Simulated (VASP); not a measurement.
# InSi27C26 (a cell with a defect) in VASP: relaxation of the atoms with PBE

Aim: the relaxation of the atoms of InSi27C26 (a cell with a defect) with PBE.

All numbers are computed with VASP 6.6.1; they aren't measurements. Logs are shortened: lines on timing, memory, paths and dates and some standing lists are left out, and cuts for length are marked.

## (1) The cell of the first run

The cell holds a defect, 54 atoms: a = 9.236 Å, b = 9.236 Å, c = 9.236 Å, α = 60.00°, β = 60.00°, γ = 60.00°.

## (2) Relaxation of the atoms, PBE

Contents of INCAR:

```
ALGO = Normal
EDIFF = 1E-6
EDIFFG = -0.03
ENCUT = 520
GGA = PE
IBRION = 2
ISIF = 2
ISMEAR = -1
LASPH = True
LCHARG = False
LREAL = Auto
LUSENCCL = False
LWAVE = False
NELECT = 226.0
NELM = 80
NSW = 60
PREC = Accurate
SIGMA = 0.01
```

Contents of KPOINTS:

```
k-points
0
Gamma
  3 3 3
```

Contents of POSCAR:

```
InSi27C26
1.0
    0.0000000000      6.5309898714      6.5309898714
    6.5309898714      0.0000000000      6.5309898714
    6.5309898714      6.5309898714      0.0000000000
Si In C
27 1 26
Direct
    0.2500000000      0.2500000000      0.2500000000
    0.2500000000      0.2500000000      0.5833333333
    0.2500000000      0.2500000000      0.9166666667
    0.2500000000      0.5833333333      0.2500000000
    0.2500000000      0.5833333333      0.5833333333
    0.2500000000      0.5833333333      0.9166666667
    0.2500000000      0.9166666667      0.2500000000
    0.2500000000      0.9166666667      0.5833333333
    0.2500000000      0.9166666667      0.9166666667
    0.5833333333      0.2500000000      0.2500000000
    0.5833333333      0.2500000000      0.5833333333
    0.5833333333      0.2500000000      0.9166666667
    0.5833333333      0.5833333333      0.2500000000
    0.5833333333      0.5833333333      0.5833333333
    0.5833333333      0.5833333333      0.9166666667
    0.5833333333      0.9166666667      0.2500000000
    0.5833333333      0.9166666667      0.5833333333
    0.5833333333      0.9166666667      0.9166666667
    0.9166666667      0.2500000000      0.2500000000
    0.9166666667      0.2500000000      0.5833333333
    0.9166666667      0.2500000000      0.9166666667
    0.9166666667      0.5833333333      0.2500000000
    0.9166666667      0.5833333333      0.5833333333
    0.9166666667      0.5833333333      0.9166666667
    0.9166666667      0.9166666667      0.2500000000
    0.9166666667      0.9166666667      0.5833333333
    0.9166666667      0.9166666667      0.9166666667
    0.0000000000      0.0000000000      0.0000000000
    0.0000000000      0.0000000000      0.3333333333
    0.0000000000      0.0000000000      0.6666666667
    0.0000000000      0.3333333333      0.0000000000
    0.0000000000      0.3333333333      0.3333333333
    0.0000000000      0.3333333333      0.6666666667
    0.0000000000      0.6666666667      0.0000000000
    0.0000000000      0.6666666667      0.3333333333
    0.0000000000      0.6666666667      0.6666666667
    0.3333333333      0.0000000000      0.0000000000
    0.3333333333      0.0000000000      0.3333333333
    0.3333333333      0.0000000000      0.6666666667
    0.3333333333      0.3333333333      0.0000000000
    0.3333333333      0.3333333333      0.3333333333
    0.3333333333      0.3333333333      0.6666666667
    0.3333333333      0.6666666667      0.0000000000
    0.3333333333      0.6666666667      0.3333333333
    0.3333333333      0.6666666667      0.6666666667
    0.6666666667      0.0000000000      0.0000000000
    0.6666666667      0.0000000000      0.3333333333
    0.6666666667      0.0000000000      0.6666666667
    0.6666666667      0.3333333333      0.0000000000
    0.6666666667      0.3333333333      0.3333333333
    0.6666666667      0.3333333333      0.6666666667
    0.6666666667      0.6666666667      0.0000000000
    0.6666666667      0.6666666667      0.3333333333
    0.6666666667      0.6666666667      0.6666666667
```

Potentials or basis: VASP PAW PBE potentials, release 64 (Si, In_d, C).

Launch:

```bash
$ cat potpaw_PBE.64/Si/POTCAR potpaw_PBE.64/In_d/POTCAR potpaw_PBE.64/C/POTCAR > POTCAR
$ mpirun -np 1 vasp_std > vasp.out
```

OUTCAR:

```text
EDIFF = 1E-6
   EDIFFG = -0.03
   ENCUT = 520
   GGA = PE
   IBRION = 2
   ISIF = 2
   ISMEAR = -1
   LASPH = True
   LREAL = Auto
   NELECT = 226.0
   NELM = 80
   NSW = 60
   PREC = Accurate

 ion  position               nearest neighbor table
   1  0.250  0.250  0.250-  41 1.89  38 1.89  40 1.89  32 1.89   7 3.08   8 3.08  10 3.08  12 3.08
                            16 3.08  19 3.08  20 3.08  22 3.08   2 3.08   3 3.08   4 3.08   6 3.08
   2  0.250  0.250  0.583-  42 1.89  39 1.89  41 1.89  33 1.89  10 3.08  11 3.08  17 3.08  20 3.08
                            23 3.08   1 3.08   4 3.08   5 3.08   8 3.08  21 3.08   9 3.08   3 3.08
   3  0.250  0.250  0.917-  40 1.89  37 1.89  31 1.89  42 1.89  12 3.08  18 3.08  19 3.08  21 3.08
                            24 3.08   1 3.08   6 3.08   7 3.08   9 3.08  11 3.08   5 3.08   2 3.08
   4  0.250  0.583  0.250-  44 1.89  41 1.89  43 1.89  35 1.89  10 3.08  13 3.08  15 3.08  22 3.08
                            23 3.08   1 3.08   2 3.08   5 3.08   6 3.08   9 3.08  25 3.08   7 3.08
   5  0.250  0.583  0.583-  36 1.89  42 1.89  44 1.89  45 1.89  14 3.08  23 3.08   2 3.08   4 3.08
                            11 3.08  13 3.08   3 3.08   7 3.08  24 3.08  26 3.08   6 3.08   8 3.08
   6  0.250  0.583  0.917-  43 1.89  40 1.89  34 1.89  45 1.89  15 3.08  22 3.08  24 3.08   1 3.08
                             3 3.08   4 3.08  12 3.08  14 3.08  27 3.08   8 3.08   9 3.08   5 3.08
   7  0.250  0.917  0.250-  38 1.89  37 1.89  29 1.89  44 1.89  16 3.08  18 3.08  19 3.08  25 3.08
                            26 3.08   1 3.08   3 3.08   8 3.08   9 3.08  13 3.08   5 3.08   4 3.08
   8  0.250  0.917  0.583-  39 1.89  38 1.89  30 1.89  45 1.89  17 3.08  20 3.08  26 3.08   1 3.08
                             2 3.08   7 3.08  16 3.08  14 3.08  27 3.08   5 3.08   9 3.08   6 3.08
   9  0.250  0.917  0.917-  37 1.89  28 1.89  39 1.89  43 1.89  25 3.08  27 3.08   3 3.08   7 3.08
[... 62 lines left out ...]
  53  0.667  0.667  0.333-  14 1.89  16 1.89  22 1.89  13 1.89
  54  0.667  0.667  0.667-  15 1.89  17 1.89  23 1.89  14 1.89

  LATTYP: Found a face centered cubic cell.
 ALAT       =    13.0619797428

  Lattice vectors:

 A1 = (   0.0000000000,   6.5309898714,   6.5309898714)
 A2 = (   6.5309898714,   0.0000000000,   6.5309898714)
 A3 = (   6.5309898714,   6.5309898714,   0.0000000000)

Analysis of symmetry for initial positions (statically):
=====================================================================
 Subroutine PRICEL returns:
 Original cell was already a primitive cell.

 Routine SETGRP: Setting up the symmetry group for a
 face centered cubic supercell.

 Subroutine GETGRP returns: Found 24 space group operations
 (whereof 24 operations were pure point group operations)
 out of a pool of 48 trial point group operations.

The static configuration has the point symmetry T_d .

Analysis of symmetry for dynamics (positions and initial velocities):
=====================================================================
 Subroutine PRICEL returns:
 Original cell was already a primitive cell.

 Routine SETGRP: Setting up the symmetry group for a
 face centered cubic supercell.

 Subroutine GETGRP returns: Found 24 space group operations
 (whereof 24 operations were pure point group operations)
 out of a pool of 48 trial point group operations.

The dynamic configuration has the point symmetry T_d .

 Subroutine INISYM returns: Found 24 space group operations
 (whereof 24 operations are pure point group operations),
 and found     1 'primitive' translations

----------------------------------------------------------------------------------------

                                     Primitive cell

  volume of cell :     557.1434

  direct lattice vectors                    reciprocal lattice vectors
     0.000000000  6.530989871  6.530989871    -0.076558073  0.076558073  0.076558073
     6.530989871  0.000000000  6.530989871     0.076558073 -0.076558073  0.076558073
     6.530989871  6.530989871  0.000000000     0.076558073  0.076558073 -0.076558073

  length of vectors
     9.236214452  9.236214452  9.236214452     0.132602472  0.132602472  0.132602472

  position of ions in fractional coordinates (direct lattice)
     0.250000000  0.250000000  0.250000000
     0.250000000  0.250000000  0.583333333
     0.250000000  0.250000000  0.916666667
     0.250000000  0.583333333  0.250000000
     0.250000000  0.583333333  0.583333333
     0.250000000  0.583333333  0.916666667
[... 46 lines left out ...]
     0.666666667  0.666666667  0.333333333
     0.666666667  0.666666667  0.666666667

  ion indices of the primitive-cell ions
   primitive index   ion index
                 1           1
                 2           2
                 3           3
[... 96 lines left out ...]
   ISPIN  =      1    spin polarized calculation?
   LNONCOLLINEAR =      F non collinear calculations
   LSORBIT =      F    spin-orbit coupling
   LASPH  =      T    aspherical Exc in radial PAW
   ENCUT  =  520.0 eV  38.22 Ry    6.18 a.u.  17.17 17.17 17.17*2*pi/ulx,y,z
   NELM   =     80;   NELMIN=  2; NELMDL= -5     # of ELM steps
   EDIFF  = 0.1E-05   stopping-criterion for ELM
   LREAL  =      T    real-space projection
   EDIFFG = -.3E-01   stopping-criterion for IOM
   NSW    =     60    number of steps for IOM
   IBRION =      2    ionic relax: 0-MD 1-quasi-New 2-CG
   NFREE  =      1    steps in history (QN), initial steepest desc. (CG)
   ISIF   =      2    stress and relaxation
   ISYM   =      2    0-nonsym 1-usesym 2-fastsym
   POTIM  = 0.5000    time-step for ionic-motion
   TEBEG  =    0.0;   TEEND  =   0.0 temperature during run
   PSTRESS=    0.0 pullay stress
   NELECT =     226.0000    total number of electrons
   NUPDOWN=      -1.0000    fix difference up-down
   EMIN   =  10.00;   EMAX   =-10.00  energy-range for DOS
   EFERMI =   0.00;   METHOD = LEGACY
   ISMEAR =    -1;   SIGMA  =   0.01  broadening in eV -4-tet -1-fermi 0-gaus
   EFERMI_NEDOS =   21; number of points for ismear=-14 and -15
   IALGO  =     38    algorithm
   IMIX   =      4    mixing-type and parameters
     AMIX     =   0.40;   BMIX     =  1.00
     AMIX_MAG =   1.60;   BMIX_MAG =  1.00
  volume/ion in A,a.u.               =      10.32        69.63
  Fermi-wavevector in a.u.,A,eV,Ry     =   1.211868  2.290098 19.981842  1.468624
  Thomas-Fermi vector in A             =   2.347370
   LORBIT       =      0    0 simple, 1 ext, 2 COOP (PROOUT), +10 PAW based schemes
   GGA     = PE    functional components
   LHFCALC =     F    Hartree Fock is set to
   AEXX    =    0.0000 exact exchange contribution
   IVDW    =     0    specifies the selected vdW correction
   LEPSILON=     F    determine dielectric tensor
   LRPA    =     F    only Hartree local field effects (RPA)
 conjugate gradient relaxation of ions
 non-spin polarized calculation
  energy-cutoff  :      520.00
  volume of cell :      557.14
 maximum number of plane-waves:     15065
 NGX is ok and might be reduce to    70

--------------------------------------- Ionic step        1  -------------------------------------------

 number of electron     226.0000002 magnetization

 Free energy of the ion-electron system (eV)
  ---------------------------------------------------
  ext. energy  EPLUGINS =         0.00000000
  ---------------------------------------------------
  free energy    TOTEN  =      -369.30339227 eV

  energy without entropy =     -369.30339227  energy(sigma->0) =     -369.30339227

 E-fermi :   9.7985     XC(G=0): -11.4874

 val. band max:        9.5949632016   @ k =   0.0000   0.0000   0.0000
 cond. band min:      10.0115082512   @ k =   0.3333   0.3333   0.0000
 fundamental gap:      0.4165450496
 Fermi energy:         9.7984858423

 k-point     1 :       0.0000    0.0000    0.0000
  band No.  band energies     occupation
      1      -7.9566      2.00000
      2      -7.9566      2.00000
      3      -7.9566      2.00000
      4      -7.3710      2.00000
      5      -7.3710      2.00000
      6      -6.9817      2.00000
[... 501 lines left out ...]
    124      13.5919      0.00000
    125      13.6338      0.00000
 [bands above 125 left out]

------------------------ aborting loop because EDIFF is reached ----------------------------------------

  FORCE on cell =-STRESS in cart. coord.  units (eV):
  Direction    XX          YY          ZZ          XY          YZ          ZX
  --------------------------------------------------------------------------------------
  -------------------------------------------------------------------------------------
  Total       78.2079900     78.2079900     78.2079900      0.0000000     -0.0000000      0.0000000
  in kB      224.9027058    224.9027058    224.9027058      0.0000000     -0.0000000      0.0000000
  external PRESSURE =     224.9027058 kB  Pullay stress =       0.0000000 kB
[... 245 lines left out ...]
  FREE ENERGIE OF THE ION-ELECTRON SYSTEM (eV)
  ---------------------------------------------------
  free  energy   TOTEN  =      -379.0463488398 eV

  energy  without entropy=     -379.0405777913  energy(sigma->0) =     -379.04346332

[... ionic steps 4 to 7 ...]

--------------------------------------- Ionic step        8  -------------------------------------------

 number of electron     226.0000003 magnetization

------------------------ aborting loop because EDIFF is reached ----------------------------------------
[... 171 lines left out ...]
--------------------------------------- Ionic step       10  -------------------------------------------

 number of electron     226.0000003 magnetization

 Free energy of the ion-electron system (eV)
  ---------------------------------------------------
  ext. energy  EPLUGINS =         0.00000000
  ---------------------------------------------------
  free energy    TOTEN  =      -379.53459234 eV

  energy without entropy =     -379.52887049  energy(sigma->0) =     -379.53173142

 E-fermi :  10.2149     XC(G=0): -11.5039

 val. band max:       10.2002318789   @ k =   0.3333   0.0000   0.0000
 cond. band min:      10.3105689529   @ k =   0.0000   0.0000   0.0000
 fundamental gap:      0.1103370740
 Fermi energy:        10.2148945725

 k-point     1 :       0.0000    0.0000    0.0000
  band No.  band energies     occupation
      1      -7.1174      2.00000
      2      -5.3079      2.00000
      3      -5.3079      2.00000
      4      -5.3079      2.00000
      5      -5.0860      2.00000
      6      -5.0007      2.00000
[... 501 lines left out ...]
    124      13.2946      0.00000
    125      13.4105      0.00000
 [bands above 125 left out]

------------------------ aborting loop because EDIFF is reached ----------------------------------------

  FORCE on cell =-STRESS in cart. coord.  units (eV):
  Direction    XX          YY          ZZ          XY          YZ          ZX
  --------------------------------------------------------------------------------------
  -------------------------------------------------------------------------------------
  Total       55.5540110     55.5540110     55.5540110     -0.0000000      0.0000000     -0.0000000
  in kB      159.7566616    159.7566616    159.7566616     -0.0000000      0.0000000     -0.0000000
  external PRESSURE =     159.7566616 kB  Pullay stress =       0.0000000 kB
[... 69 lines left out ...]
  FREE ENERGIE OF THE ION-ELECTRON SYSTEM (eV)
  ---------------------------------------------------
  free  energy   TOTEN  =      -379.5345923449 eV

  energy  without entropy=     -379.5288704927  energy(sigma->0) =     -379.53173142

 reached required accuracy - stopping structural energy minimisation
```

It took 15 min on 1 × NVIDIA H100 80GB with 1 thread of AMD EPYC 7R13 (Zen 3), shared host; peak memory 1.7 GiB.

Results:

* Free energy: -379.5346 eV
* Energy gained by relaxing: 189.5 meV/atom
* Ionic steps: 10
* Largest force after relaxing: 0.019 eV/Å

Forces on the atoms (eV/Å):
```
Si   0.000  0.000  0.000
Si  -0.002 -0.002 -0.006
Si   0.002  0.002 -0.006
Si  -0.002 -0.006 -0.002
Si  -0.003  0.003  0.003
Si   0.006  0.002 -0.002
Si   0.002 -0.006  0.002
Si   0.006 -0.002  0.002
Si  -0.003  0.003  0.003
Si  -0.006 -0.002 -0.002
Si   0.003 -0.003  0.003
Si   0.002  0.006 -0.002
Si   0.003  0.003 -0.003
Si  -0.003 -0.003 -0.003
Si   0.000  0.000 -0.006
Si   0.002 -0.002  0.006
Si   0.000 -0.006  0.000
Si   0.006  0.000  0.000
Si  -0.006  0.002  0.002
Si  -0.002  0.006  0.002
Si   0.003 -0.003  0.003
Si  -0.002  0.002  0.006
Si  -0.006  0.000  0.000
Si   0.000  0.006  0.000
Si   0.003  0.003 -0.003
Si   0.000  0.000  0.006
Si  -0.003 -0.003 -0.003
In   0.000  0.000  0.000
C    0.007  0.007 -0.016
C   -0.007 -0.007 -0.016
C    0.007 -0.016  0.007
C   -0.008  0.008  0.008
C    0.016 -0.007  0.007
C   -0.007 -0.016 -0.007
C    0.016  0.007 -0.007
C   -0.004  0.004  0.004
C   -0.016  0.007  0.007
C    0.008 -0.008  0.008
C   -0.007  0.016  0.007
C    0.008  0.008 -0.008
C   -0.008 -0.008 -0.008
C    0.000  0.000  0.018
C   -0.007  0.007  0.016
C    0.000  0.018  0.000
C   -0.018  0.000  0.000
C   -0.016 -0.007 -0.007
C    0.007  0.016 -0.007
C    0.004 -0.004  0.004
C    0.007 -0.007  0.016
C    0.018  0.000  0.000
C    0.000 -0.018  0.000
C    0.004  0.004 -0.004
C    0.000  0.000 -0.018
C   -0.004 -0.004 -0.004
```

Step by step:
```tsv
step	energy change (eV)	largest force (eV/Å)	pressure (GPa)
1	0.0000	16.3528	22.49
2	-7.2573	2.3215	15.29
3	-9.7430	1.5267	16.15
4	-9.7444	1.5230	16.21
5	-10.1402	0.5623	16.00
6	-10.1942	0.3780	15.99
7	-10.2267	0.1608	16.00
8	-10.2297	0.0967	16.00
9	-10.2311	0.0303	15.98
10	-10.2312	0.0189	15.98
```

Caveat: the cell carries a net charge on a neutralising background, which shifts energy and pressure; the cell is charged against a uniform background, so pressure and absolute levels hang on convention; spin-orbit coupling is left out, which moves the levels of the heavy elements.
